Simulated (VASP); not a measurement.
Set up this calculation in VASP 6.6.1, as the native input.

```yaml
Task: single point
Functional: HF
Potentials_or_basis: VASP PAW PBE potentials, release 64 (C, O)
Cutoff: 520 eV
k_mesh: 4 × 4 × 4
Occupations: gaussian, width 0.01 eV
Spin: no spin polarisation
Dipole_correction: no
Grid_for_exact_exchange_PRECFOCK: Normal
Further_INCAR_settings: ALGO = Normal; EDIFF = 1e-06; NBANDS = 25
Share_of_exact_exchange: 1
```

CO2:

```
C O
1.0
     4.19256    0.00000    0.00000
     0.00000    4.19256    0.00000
     0.00000    0.00000    4.60512
C O
2 4
Direct
  0.50000 0.50000 0.50000
  0.00000 0.00000 0.00000
  0.30427 0.69573 0.50000
  0.69573 0.30427 0.50000
  0.19573 0.19573 0.00000
  0.80427 0.80427 0.00000
```

The input as run:

POSCAR

```
CO2
1.0
    4.1925575246      0.0000000000      0.0000000000
    0.0000000000      4.1925575246      0.0000000000
    0.0000000000      0.0000000000      4.6051154204
C O
2 4
Direct
    0.5000000000      0.5000000000      0.5000000000
    0.0000000000      0.0000000000      0.0000000000
    0.3042678613      0.6957321387      0.5000000000
    0.6957321387      0.3042678613      0.5000000000
    0.1957321387      0.1957321387      0.0000000000
    0.8042678613      0.8042678613      0.0000000000
```

INCAR.step1

```
SYSTEM = CO2
ALGO = Normal
EDIFF = 1E-5
ENCUT = 520
GGA = PE
GGA_COMPAT = .False.
ISIF = 2
ISMEAR = 0
LASPH = .True.
LCHARG = .False.
LREAL = .False.
LWAVE = .True.
NBANDS = 25
NELM = 120
PREC = Accurate
SIGMA = 0.01
```

INCAR.step2

```
SYSTEM = CO2
AEXX = 1.0
AGGAC = 0.0
ALDAC = 0.0
ALGO = Normal
EDIFF = 1E-6
ENCUT = 520
GGA = PE
GGA_COMPAT = .False.
ISIF = 2
ISMEAR = 0
ISTART = 1
LASPH = .True.
LCHARG = .False.
LHFCALC = .True.
LREAL = .False.
LWAVE = .False.
NBANDS = 25
NELM = 120
PREC = Accurate
PRECFOCK = Normal
SIGMA = 0.01
```

KPOINTS

```
k-points
0
Gamma
  4 4 4
  0 0 0
```

Potentials or basis: VASP PAW PBE potentials, release 64 (C, O).

Run with:

```sh
$ cat potpaw_PBE.64/C/POTCAR potpaw_PBE.64/O/POTCAR > POTCAR
$ cp INCAR.step1 INCAR
$ mpirun -np 1 vasp_std > vasp.out
$ cp INCAR.step2 INCAR
$ mpirun -np 1 vasp_std > vasp.out
```

Results of the run:

```json
{
  "Pressure": "-4.6 GPa",
  "Largest force": "2.365 eV/Å",
  "Band gap on the k mesh": "16.84 eV (least direct gap 17.48 eV)"
}
```

Caveat: the stress differs along the axes, from -8 to 3 GPa; the PAW data sets were made with another functional, which shifts forces and pressure a little.

Run time: 2 h on 1 thread of Oxide Virtual Turin-like Processor, with other jobs on the host, peak memory 0.19 GiB.
